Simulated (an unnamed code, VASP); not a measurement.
One calculation of CaS, two programs

```
Ca S
1.0
     0.00000    2.84300    2.84300
     2.84300    0.00000    2.84300
     2.84300    2.84300    0.00000
Ca S
1 1
Direct
  0.00000 0.00000 0.00000
  0.50000 0.50000 0.50000
```

Alike in both runs: task electric field gradients; functional PBE; k mesh 7 × 7 × 7; occupations fermi-dirac, width 0.01 eV; no spin polarisation.

|  | VASP | unnamed code |
| --- | --- | --- |
| version | VASP 6.6.1 | unnamed code |
| potentials or method | VASP PAW PBE potentials, release 64 (Ca_sv, S), cutoff 400 eV | all-electron PAW with datasets made for the crystal, scalar-relativistic |

The unnamed code gave:

* gap on the k mesh at the Fermi level (eV): 2.42
* pressure (GPa): 0.8

Problem. Estimate VASP's values.

Solution. gap on the k mesh at the Fermi level (eV): 2.41; pressure (GPa): 1.0.

The unnamed code ran all-electron here, and VASP with PAW potentials.

Cost of the runs:

|  | VASP | unnamed code |
| --- | --- | --- |
| wall time | not given | 5.1 s |
| run on | 1 core | 1 thread |
| processor | Intel Xeon 8259CL | Intel Xeon Platinum 8488C (Sapphire Rapids) |
| launch command | `mpirun -np 1 vasp_std > vasp.out` | `dft run input.yaml --threads 1 --pin off --max-ram 2048MiB --backend cpu --events-out ev --progress --plain --runs-dir out` |

Each run was timed once on a host shared with other jobs, which can slow it. A run may also have computed things that aren't shown. The unnamed code was a development build.
